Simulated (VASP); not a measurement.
# ZrO2 (Fm-3m) in VASP: notebook

ZrO2 is run at these levels: PBE; tasks: single point.

All numbers are computed with VASP 6.6.1; they aren't measurements. Logs are shortened: lines on timing, memory, paths and dates and some standing lists are left out, and cuts for length are marked.

## 1. The cell of the first run

It takes space group Fm-3m (No. 225, cubic). The conventional cell has a = 4.840 Å, b = 4.840 Å, c = 4.840 Å, α = 90.00°, β = 90.00°, γ = 90.00°. Zr (site symmetry m-3m) has 8 O at 2.10 Å within 2.8 Å. O (site symmetry -43m) has 4 Zr at 2.10 Å and 6 O at 2.42 Å within 2.8 Å.

## 2. Single point, PBE

File INCAR:

```
ALGO = Normal
EDIFF = 1E-6
ENCUT = 600
GGA = PE
GGA_COMPAT = False
ISIF = 2
ISMEAR = 0
LASPH = True
LCHARG = True
LELF = True
LREAL = False
LVHAR = True
LWAVE = False
NBANDS = 19
NELM = 120
PREC = Accurate
SIGMA = 0.01
```

File KPOINTS:

```
k-points
0
Gamma
  3 3 3
```

File POSCAR:

```
ZrO2
1.0
    0.0000000000      2.4199695200      2.4199695200
    2.4199695200      0.0000000000      2.4199695200
    2.4199695200      2.4199695200      0.0000000000
Zr O
1 2
Direct
    0.0000000000      0.0000000000      0.0000000000
    0.2500000000      0.2500000000      0.2500000000
    0.7500000000      0.7500000000      0.7500000000
```

Potentials or basis: VASP PAW PBE potentials, release 64 (Zr_sv, O).

Run with:

```sh
> cat potpaw_PBE.64/Zr_sv/POTCAR potpaw_PBE.64/O/POTCAR > POTCAR
> mpirun -np 1 vasp_std > vasp.out
```

OUTCAR:

```text
EDIFF = 1E-6
   ENCUT = 600
   GGA = PE
   ISIF = 2
   ISMEAR = 0
   LASPH = True
   LREAL = False
   NELM = 120
   PREC = Accurate

 ion  position               nearest neighbor table
   1  0.000  0.000  0.000-   3 2.10   3 2.10   3 2.10   2 2.10   3 2.10   2 2.10   2 2.10   2 2.10

   2  0.250  0.250  0.250-   1 2.10   1 2.10   1 2.10   1 2.10
   3  0.750  0.750  0.750-   1 2.10   1 2.10   1 2.10   1 2.10

  LATTYP: Found a face centered cubic cell.
 ALAT       =     4.8399390400

  Lattice vectors:

 A1 = (   0.0000000000,   2.4199695200,   2.4199695200)
 A2 = (   2.4199695200,   0.0000000000,   2.4199695200)
 A3 = (   2.4199695200,   2.4199695200,   0.0000000000)

Analysis of symmetry for initial positions (statically):
=====================================================================
 Subroutine PRICEL returns:
 Original cell was already a primitive cell.

 Routine SETGRP: Setting up the symmetry group for a
 face centered cubic supercell.

 Subroutine GETGRP returns: Found 48 space group operations
 (whereof 48 operations were pure point group operations)
 out of a pool of 48 trial point group operations.

The static configuration has the point symmetry O_h .

Analysis of symmetry for dynamics (positions and initial velocities):
=====================================================================
 Subroutine PRICEL returns:
 Original cell was already a primitive cell.

 Routine SETGRP: Setting up the symmetry group for a
 face centered cubic supercell.

 Subroutine GETGRP returns: Found 48 space group operations
 (whereof 48 operations were pure point group operations)
 out of a pool of 48 trial point group operations.

The dynamic configuration has the point symmetry O_h .

 Subroutine INISYM returns: Found 48 space group operations
 (whereof 48 operations are pure point group operations),
 and found     1 'primitive' translations

----------------------------------------------------------------------------------------

                                     Primitive cell

  volume of cell :      28.3439

  direct lattice vectors                    reciprocal lattice vectors
     0.000000000  2.419969520  2.419969520    -0.206614173  0.206614173  0.206614173
[... 61 lines left out ...]
   ISPIN  =      1    spin polarized calculation?
   LNONCOLLINEAR =      F non collinear calculations
   LSORBIT =      F    spin-orbit coupling
   LASPH  =      T    aspherical Exc in radial PAW
   ENCUT  =  600.0 eV  44.10 Ry    6.64 a.u.   6.84  6.84  6.84*2*pi/ulx,y,z
   NELM   =    120;   NELMIN=  2; NELMDL= -5     # of ELM steps
   EDIFF  = 0.1E-05   stopping-criterion for ELM
   LREAL  =      F    real-space projection
   EDIFFG = 0.1E-04   stopping-criterion for IOM
   NSW    =      0    number of steps for IOM
   IBRION =     -1    ionic relax: 0-MD 1-quasi-New 2-CG
   NFREE  =      0    steps in history (QN), initial steepest desc. (CG)
   ISIF   =      2    stress and relaxation
   ISYM   =      2    0-nonsym 1-usesym 2-fastsym
   POTIM  = 0.5000    time-step for ionic-motion
   TEBEG  =    0.0;   TEEND  =   0.0 temperature during run
   PSTRESS=    0.0 pullay stress
   NELECT =      24.0000    total number of electrons
   NUPDOWN=      -1.0000    fix difference up-down
   EMIN   =  10.00;   EMAX   =-10.00  energy-range for DOS
   EFERMI =   0.00;   METHOD = LEGACY
   ISMEAR =     0;   SIGMA  =   0.01  broadening in eV -4-tet -1-fermi 0-gaus
   EFERMI_NEDOS =   21; number of points for ismear=-14 and -15
   IALGO  =     38    algorithm
   IMIX   =      4    mixing-type and parameters
     AMIX     =   0.40;   BMIX     =  1.00
     AMIX_MAG =   1.60;   BMIX_MAG =  1.00
  volume/ion in A,a.u.               =       9.45        63.76
  Fermi-wavevector in a.u.,A,eV,Ry     =   1.548788  2.926785 32.636903  2.398745
  Thomas-Fermi vector in A             =   2.653688
   LORBIT       =      0    0 simple, 1 ext, 2 COOP (PROOUT), +10 PAW based schemes
   GGA     = PE    functional components
   LHFCALC =     F    Hartree Fock is set to
   AEXX    =    0.0000 exact exchange contribution
   IVDW    =     0    specifies the selected vdW correction
   LEPSILON=     F    determine dielectric tensor
   LRPA    =     F    only Hartree local field effects (RPA)
 non-spin polarized calculation
 Gauss-broadening in eV      SIGMA  =   0.01
  energy-cutoff  :      600.00
  volume of cell :       28.34
 maximum number of plane-waves:       955
   NGX = 13   NGY = 13   NGZ = 13

 number of electron      23.9999999 magnetization

 Free energy of the ion-electron system (eV)
  ---------------------------------------------------
  ext. energy  EPLUGINS =         0.00000000
  ---------------------------------------------------
  free energy    TOTEN  =       -27.77760637 eV

  energy without entropy =      -27.77760637  energy(sigma->0) =      -27.77760637

 E-fermi :   8.5732     XC(G=0): -12.6153

 val. band max:        8.4513614889   @ k =   0.0000   0.0000   0.0000
 cond. band min:      12.7866554410   @ k =   0.0000   0.0000   0.0000
 fundamental gap:      4.3352939521
 Fermi energy:         8.5732243059

 k-point     1 :       0.0000    0.0000    0.0000
  band No.  band energies     occupation
      1     -38.3660      2.00000
      2     -16.1866      2.00000
      3     -16.1866      2.00000
      4     -16.1866      2.00000
      5      -9.8828      2.00000
      6      -6.7740      2.00000
[... 65 lines left out ...]
      6      -7.3148      2.00000
[... 11 lines left out ...]
     18      21.6687      0.00000
     19      26.2098      0.00000

------------------------ aborting loop because EDIFF is reached ----------------------------------------

  FORCE on cell =-STRESS in cart. coord.  units (eV):
  Direction    XX          YY          ZZ          XY          YZ          ZX
  --------------------------------------------------------------------------------------
  -------------------------------------------------------------------------------------
  Total        9.8751791      9.8751791      9.8751791      0.0000000      0.0000000      0.0000000
  in kB      558.2077728    558.2077728    558.2077728      0.0000000      0.0000000      0.0000000
  external PRESSURE =     558.2077728 kB  Pullay stress =       0.0000000 kB

 VOLUME and BASIS-vectors are now :
 -----------------------------------------------------------------------------
  energy-cutoff  :      600.00
  volume of cell :       28.34
      direct lattice vectors                 reciprocal lattice vectors
     0.000000000  2.419969520  2.419969520    -0.206614173  0.206614173  0.206614173
     2.419969520  0.000000000  2.419969520     0.206614173 -0.206614173  0.206614173
     2.419969520  2.419969520  0.000000000     0.206614173  0.206614173 -0.206614173

 POSITION                                       TOTAL-FORCE (eV/Angst)
 -----------------------------------------------------------------------------------
      0.00000      0.00000      0.00000         0.000000      0.000000     -0.000000
      1.20998      1.20998      1.20998         0.000000      0.000000     -0.000000
      3.62995      3.62995      3.62995        -0.000000     -0.000000      0.000000
 -----------------------------------------------------------------------------------
    total drift:                                0.000000      0.000000      0.000000

  FREE ENERGIE OF THE ION-ELECTRON SYSTEM (eV)
  ---------------------------------------------------
  free  energy   TOTEN  =       -27.7776063729 eV

  energy  without entropy=      -27.7776063729  energy(sigma->0) =      -27.77760637
```

It took 6.1 s on 1 thread of Intel Xeon 6975P-C, shared host; peak memory 0.15 GiB.

Results:

```
Free energy            : -27.7776 eV
Pressure               : 55.8 GPa
Band gap on the k mesh : 4.34 eV, direct
```

Levels at points of the mesh, in eV from the valence-band top:
```csv
k point,band 10,band 11,band 12,band 13,band 14,band 15
"(0.00, 0.00, 0.00)",0.00,0.00,0.00,4.34,4.34,8.32
```

Caveat: the k points lie up to 0.75 Å⁻¹ apart. Expect the measured gap to be larger: semilocal functionals such as PBE lack the derivative discontinuity.

## 3. Single point, PBE

File INCAR:

```
SYSTEM = ZrO2
PREC = Accurate
ENCUT = 600
EDIFF = 1E-6
ISMEAR = 0
SIGMA = 0.01
LREAL = .False.
LASPH = .True.
NELM = 120
ALGO = Normal
ISIF = 2
LWAVE = .False.
LCHARG = .False.
GGA = PE
NBANDS = 19
GGA_COMPAT = .False.
```

File KPOINTS:

```
Automatic mesh
0
Gamma
  3 3 3
  0 0 0
```

POSCAR is that of step 2.

Potentials or basis: VASP PAW PBE potentials, release 64 (Zr_sv, O).

Run with:

```sh
> cat potpaw_PBE.64/Zr_sv/POTCAR potpaw_PBE.64/O/POTCAR > POTCAR
> mpirun -np 1 vasp_std > vasp.out
```

Run time: 6.5 s. Hardware: 1 thread of Intel Xeon 6975P-C, shared host; peak memory 0.15 GiB.

It converged, with:

```yaml
Free_energy: -27.7776 eV
Pressure: 55.8 GPa
Band_gap_on_the_k_mesh: 4.34 eV, direct
```

Levels at points of the mesh, in eV from the valence-band top:
| k point | band 9 | band 10 | band 11 | band 12 | band 13 | band 14 | band 15 | band 16 |
| --- | --- | --- | --- | --- | --- | --- | --- | --- |
| (0.00, 0.00, 0.00) | -5.59 | 0.00 | 0.00 | 0.00 | 4.34 | 4.34 | 8.32 | 11.92 |

Caveat: the k points lie up to 0.75 Å⁻¹ apart. PBE gaps usually lie below the measured ones, often by a third to a half.

## 4. Single point, PBE

This run uses another cell than the first one, of 10.65 Å³/atom, 1.128 times its volume.

File INCAR:

```
ALGO     = Normal         # electronic algorithm
EDIFF    = 1E-6           # SCF threshold, eV
ENCUT    = 600            # plane-wave cutoff, eV
GGA      = PE             # functional
GGA_COMPAT= False        
ISIF     = 2              # what is computed and relaxed
ISMEAR   = 0              # smearing method
LASPH    = True           # aspherical terms in the spheres
LCHARG   = True           # write CHGCAR
LELF     = True           # ELF
LREAL    = False          # projectors in reciprocal space
LVHAR    = True         
LWAVE    = False          # write WAVECAR
NBANDS   = 19             # bands
NELM     = 120            # most SCF steps
PREC     = Accurate       # precision mode
SIGMA    = 0.01           # smearing width, eV
```

File KPOINTS:

```
k-points
0
Gamma
  3 3 3
```

File POSCAR:

```
ZrO2
1.0
    0.0000000000      2.5188515200      2.5188515200
    2.5188515200      0.0000000000      2.5188515200
    2.5188515200      2.5188515200      0.0000000000
Zr O
1 2
Direct
    0.0000000000      0.0000000000      0.0000000000
    0.2500000000      0.2500000000      0.2500000000
    0.7500000000      0.7500000000      0.7500000000
```

Potentials or basis: VASP PAW PBE potentials, release 64 (Zr_sv, O).

Run with:

```sh
> cat potpaw_PBE.64/Zr_sv/POTCAR potpaw_PBE.64/O/POTCAR > POTCAR
> mpirun -np 1 vasp_std > vasp.out
```

OUTCAR:

```text
EDIFF = 1E-6
   ENCUT = 600
   GGA = PE
   ISIF = 2
   ISMEAR = 0
   LASPH = True
   LREAL = False
   NELM = 120
   PREC = Accurate

 ion  position               nearest neighbor table
   1  0.000  0.000  0.000-   3 2.18   3 2.18   3 2.18   2 2.18   3 2.18   2 2.18   2 2.18   2 2.18

   2  0.250  0.250  0.250-   1 2.18   1 2.18   1 2.18   1 2.18
   3  0.750  0.750  0.750-   1 2.18   1 2.18   1 2.18   1 2.18

  LATTYP: Found a face centered cubic cell.
 ALAT       =     5.0377030400

  Lattice vectors:

 A1 = (   0.0000000000,   2.5188515200,   2.5188515200)
 A2 = (   2.5188515200,   0.0000000000,   2.5188515200)
 A3 = (   2.5188515200,   2.5188515200,   0.0000000000)

Analysis of symmetry for initial positions (statically):
=====================================================================
 Subroutine PRICEL returns:
 Original cell was already a primitive cell.

 Routine SETGRP: Setting up the symmetry group for a
 face centered cubic supercell.
[... 143 lines left out ...]
  ---------------------------------------------------
  free energy    TOTEN  =       -28.50930830 eV

  energy without entropy =      -28.50930830  energy(sigma->0) =      -28.50930830

 E-fermi :   7.1503     XC(G=0): -11.9473

 val. band max:        7.0366446814   @ k =   0.0000   0.0000   0.0000
 cond. band min:      11.0174957627   @ k =   0.0000   0.0000   0.0000
 fundamental gap:      3.9808510813
 Fermi energy:         7.1502543286

 k-point     1 :       0.0000    0.0000    0.0000
  band No.  band energies     occupation
      1     -40.3610      2.00000
      2     -18.1852      2.00000
      3     -18.1852      2.00000
      4     -18.1852      2.00000
      5     -10.7661      2.00000
      6      -8.0950      2.00000
[... 65 lines left out ...]
      6      -8.7754      2.00000
[... 11 lines left out ...]
     18      19.3687      0.00000
     19      23.2772      0.00000

------------------------ aborting loop because EDIFF is reached ----------------------------------------

  FORCE on cell =-STRESS in cart. coord.  units (eV):
  Direction    XX          YY          ZZ          XY          YZ          ZX
  --------------------------------------------------------------------------------------
  -------------------------------------------------------------------------------------
  Total        2.4107853      2.4107853      2.4107853     -0.0000000      0.0000000      0.0000000
  in kB      120.8457627    120.8457627    120.8457627     -0.0000000      0.0000000      0.0000000
  external PRESSURE =     120.8457627 kB  Pullay stress =       0.0000000 kB

 VOLUME and BASIS-vectors are now :
 -----------------------------------------------------------------------------
  energy-cutoff  :      600.00
  volume of cell :       31.96
      direct lattice vectors                 reciprocal lattice vectors
     0.000000000  2.518851520  2.518851520    -0.198503165  0.198503165  0.198503165
     2.518851520  0.000000000  2.518851520     0.198503165 -0.198503165  0.198503165
     2.518851520  2.518851520  0.000000000     0.198503165  0.198503165 -0.198503165

 POSITION                                       TOTAL-FORCE (eV/Angst)
 -----------------------------------------------------------------------------------
      0.00000      0.00000      0.00000        -0.000000     -0.000000     -0.000000
      1.25943      1.25943      1.25943         0.000000      0.000000      0.000000
      3.77828      3.77828      3.77828        -0.000000     -0.000000     -0.000000
 -----------------------------------------------------------------------------------
    total drift:                                0.000000      0.000000      0.000000

  FREE ENERGIE OF THE ION-ELECTRON SYSTEM (eV)
  ---------------------------------------------------
  free  energy   TOTEN  =       -28.5093082996 eV

  energy  without entropy=      -28.5093082996  energy(sigma->0) =      -28.50930830
```

stdout:

```text
POSCAR found type information on POSCAR ZrO
 POSCAR found :  2 types and       3 ions
 scaLAPACK will be used
 LDA part: xc-table for (Slater+PW92), standard interpolation
 POSCAR, INCAR and KPOINTS ok, starting setup
 FFT: planning ... GRIDC
 FFT: planning ... GRID_SOFT
 FFT: planning ... GRID
 WAVECAR not read
 entering main loop
```

It took 6.8 s on 1 thread of Intel Xeon 6975P-C, shared host; peak memory 0.15 GiB.

What came out:

- Free energy: -28.5093 eV
- Pressure: 12.1 GPa
- Band gap on the k mesh: 3.98 eV, direct

Caveat: the k points lie up to 0.72 Å⁻¹ apart. Expect the measured gap to be larger: semilocal functionals such as PBE lack the derivative discontinuity.

## 5. Single point, PBE

This run uses another cell than the first one, of 10.65 Å³/atom, 1.128 times its volume.

File INCAR:

```
SYSTEM = ZrO2
ALGO = Normal ; EDIFF = 1E-6
ENCUT = 600 ; GGA = PE
GGA_COMPAT = .False. ; ISIF = 2
ISMEAR = 0 ; LASPH = .True.
LCHARG = .True. ; LELF = .True.
LREAL = .False. ; LVHAR = .True.
LWAVE = .False. ; NBANDS = 19
NELM = 120 ; PREC = Accurate
SIGMA = 0.01
```

File KPOINTS:

```
k-points
0
Gamma
  3 3 3
  0 0 0
```

POSCAR is that of step 4.

Run with:

```sh
> cat potpaw_PBE.64/Zr_sv/POTCAR potpaw_PBE.64/O/POTCAR > POTCAR
> mpirun -np 1 vasp_std > vasp.out
```

It took 7.5 s on 1 thread of Intel Xeon 6975P-C, shared host; peak memory 0.15 GiB.

It converged, with:

```yaml
Free_energy: -28.5093 eV
Pressure: 12.1 GPa
Band_gap_on_the_k_mesh: 3.98 eV, direct
```

Levels at points of the mesh, in eV from the valence-band top:
```csv
k point,band 10,band 11,band 12,band 13,band 14,band 15
"(0.00, 0.00, 0.00)",0.00,0.00,0.00,3.98,3.98,7.36
```

Caveat: the k points lie up to 0.72 Å⁻¹ apart. A hybrid or GW would open this gap; PBE tends to underestimate it.
